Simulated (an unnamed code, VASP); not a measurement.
## One calculation of SnHSeS, two programs

The input INCAR:

```
SYSTEM = SnHSeS
ALGO = Normal
DIPOL = 0.5 0.5 0.313
EDIFF = 1E-6
ENCUT = 400
GGA = PE
GGA_COMPAT = .False.
IDIPOL = 3
ISIF = 2
ISMEAR = 0
ISPIN = 2
IVDW = 12
LASPH = .True.
LCHARG = .False.
LDIPOL = .True.
LORBIT = 11
LREAL = .False.
LWAVE = .False.
MAGMOM = 0 0 0 1
NBANDS = 26
NELM = 200
NELMDL = -8
PREC = Accurate
SIGMA = 0.05
```

The input KPOINTS:

```
k-points
0
Gamma
  9 9 1
  0 0 0
```

POSCAR

```
SnHSeS
1.0
    3.6702597540      0.0000000000      0.0000000000
   -1.8351298770      3.1785381854      0.0000000000
    0.0000000000      0.0000000000     20.3330043968
Sn S Se H
1 1 1 1
Direct
    0.0000000000      0.0000000000      0.2826327887
    0.3333333333      0.6666666667      0.3606453947
    0.3333333333      0.6666666667      0.1967244939
    0.5555555556      0.4444444444      0.4127773856
```

Input for the unnamed code:

```yaml
crystal:
  lattice:
    - [3.670259754, 0.0, 0.0]
    - [-1.835129877, 3.1785381854, 0.0]
    - [0.0, 0.0, 20.3330043968]
  atoms:
    - { symbol: Sn, position: [0.0, 0.0, 0.2826327887] }
    - { symbol: S, position: [0.3333333333, 0.6666666667, 0.3606453947] }
    - { symbol: Se, position: [0.3333333333, 0.6666666667, 0.1967244939] }
    - { symbol: H, position: [0.5555555556, 0.4444444444, 0.4127773856], spin: 1.0 }
basis:
  ecutwfc: 420
kpoints:
  mp_grid: { grid: [9, 9, 1] }
hamiltonian:
  xc: pbe
  dispersion: d3bj
scf:
  occupations: { method: gaussian, width: 0.05 }
output:
  forces: true
  eigenvalues: true
  populations: true
magnetization:
  spin_polarized: true
efield:
  axis: 3
  dipole_correction: true
  ramp_width: 0.04
```

Alike in both runs: task single point; functional PBE; dispersion D3(BJ); k mesh 9 × 9 × 1; occupations gaussian, width 0.05 eV; collinear spin.

```csv
,VASP,unnamed code
version,VASP 6.6.1,unnamed code
potentials or method,"VASP PAW PBE potentials, release 64 (Sn_d, S, Se, H)","scalar-relativistic, plane waves, PAW"
plane-wave cutoff (eV),400,420
valence electrons in the cell,27,37
```

|  | VASP | unnamed code | unnamed code less VASP |
| --- | --- | --- | --- |
| gap on the k mesh at the Fermi level (eV) | none | none | - |
| rms of the force components (eV/Å) | 1.228 | 1.226 | -0.0026 |
| net moment per atom (μB) | 0.00 | 0.00 | 0.000 |

Atom by atom the forces differ by 0.006 eV/Å (rms over components). A gap of «none» marks a metal or a gap that the smearing closes. VASP's potentials hold 27 valence electrons a cell and the unnamed code's 37, so a difference there can come from the potentials and not from the codes. The unnamed code's warnings: seeded moment not kept.

Run times:

- unnamed code: 44 s of wall time on 1 thread of an Arm Neoverse V2, started by `dft run input.yaml --threads 1 --pin off --max-ram 3072MiB --backend cpu --events-out ev --progress --plain --runs-dir out`.

Each time is that of a single run on a shared host, so it is rough. A time includes anything else that the run computed. The unnamed code was a development build.
